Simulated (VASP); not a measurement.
Input of a VASP 6.6.1 run:

The input INCAR:

```
SYSTEM = WSeS
PREC = Accurate
ENCUT = 520
EDIFF = 1E-7
ISMEAR = 0
SIGMA = 0.05
LREAL = .FALSE.
LASPH = .TRUE.
NELM = 150
ALGO = Normal
ISIF = 2
LWAVE = .FALSE.
LCHARG = .FALSE.
ISPIN = 2
MAGMOM = 0 0 0 0 0 0
LORBIT = 11
LMAXMIX = 4
GGA = PE
NBANDS = 39
```

KPOINTS

```
Automatic mesh
0
G
  7 7 2
  0 0 0
```

The input POSCAR:

```
WSeS
1.0
    3.2481132200      0.0000000000      0.0000000000
   -1.6240566100      2.8129485600      0.0000000000
    0.0000000000      0.0000000000     13.4587635500
S Se W
2 2 2
Direct
    0.6666666667      0.3333333333      0.3702379300
    0.3333333333      0.6666666667      0.6297620700
    0.3333333333      0.6666666667      0.8692758900
    0.6666666667      0.3333333333      0.1307241100
    0.3333333333      0.6666666667      0.2568466400
    0.6666666667      0.3333333333      0.7431533600
```

Potentials or basis: VASP PAW PBE potentials, release 64 (S, Se, W_sv).

The run is started by

```console
$ cat potpaw_PBE.64/S/POTCAR potpaw_PBE.64/Se/POTCAR potpaw_PBE.64/W_sv/POTCAR > POTCAR
$ mpirun -np 1 vasp_std > vasp.out
```

Estimate the largest force.

0.314 eV/Å.

Estimate the pressure.

2.0 GPa.

Stress tensor (GPa, compression positive):
```
1.43 0.00 0.00
0.00 1.43 0.00
0.00 0.00 2.99
```

Caveat: this functional lacks dispersion, which binds the layers, so the pressure and a relaxed spacing across them are unreliable.

Timing: the PBE single point behind this (6 atoms in its input) took 1.7 min on one MPI rank of AMD EPYC 9R45 (Zen 5). The host was shared with other jobs.
